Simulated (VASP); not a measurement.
Set up this calculation in VASP 6.6.1, as the native input.

* Task: single point
* Functional: PBE
* Potentials or basis: VASP PAW PBE potentials, release 64 (Fe, O)
* Cutoff: 600 eV
* k mesh: 8 × 8 × 8
* Occupations: gaussian, width 0.05 eV
* Spin: non-collinear spin, zero start, spin-orbit coupling
* Starting moments: [[0, 0, 0], [0, 0, 0]] μB
* Hubbard terms: Fe d U = 5.0 eV
* Dipole correction: no
* Further INCAR settings: ALGO = Normal; EDIFF = 1e-06; NBANDS = 26

The structure of FeO lies in POSCAR:

```
FeO
1.0
    1.5176821100      0.8762341800      2.5157945800
   -1.5176821100      0.8762341800      2.5157945800
    0.0000000000     -1.7524683500      2.5157945800
Fe O
1 1
Direct
    0.0000000000      0.0000000000      0.0000000000
    0.5000000000      0.5000000000      0.5000000000
```

These files were run (other wordings do the same):

INCAR

```
  PREC = Accurate
  ENCUT = 600
  EDIFF = 1E-6
  ISMEAR = 0
  SIGMA = 0.05
  LREAL = F
  LASPH = T
  NELM = 200
  ALGO = Normal
  ISIF = 2
  LWAVE = F
  LCHARG = F
  MAGMOM = 0 0 0 0 0 0
  LORBIT = 11
  LSORBIT = T
  GGA_COMPAT = F
  LORBMOM = T
  LMAXMIX = 4
  LDAU = T
  LDAUTYPE = 2
  LDAUL = 2 -1
  LDAUU = 5 0
  LDAUJ = 0 0
  LDAUPRINT = 1
  GGA = PE
  NBANDS = 26
```

KPOINTS

```
Automatic mesh
0
Gamma
  8 8 8
```

Potentials or basis: VASP PAW PBE potentials, release 64 (Fe, O).

The run is started by

```console
$ cat potpaw_PBE.64/Fe/POTCAR potpaw_PBE.64/O/POTCAR > POTCAR
$ mpirun -np 1 vasp_ncl > vasp.out
```

Results of the run:

- Pressure: -17.1 GPa
- Net moment: 0.00 μB per cell
- Valence electrons inside the program's atomic spheres: Fe 6.87; O 4.98

Caveat: the cell stands under tension.

Run time: 3.1 min on 1 thread of Oxide Virtual Turin-like Processor (shared host), peak memory 0.21 GiB.
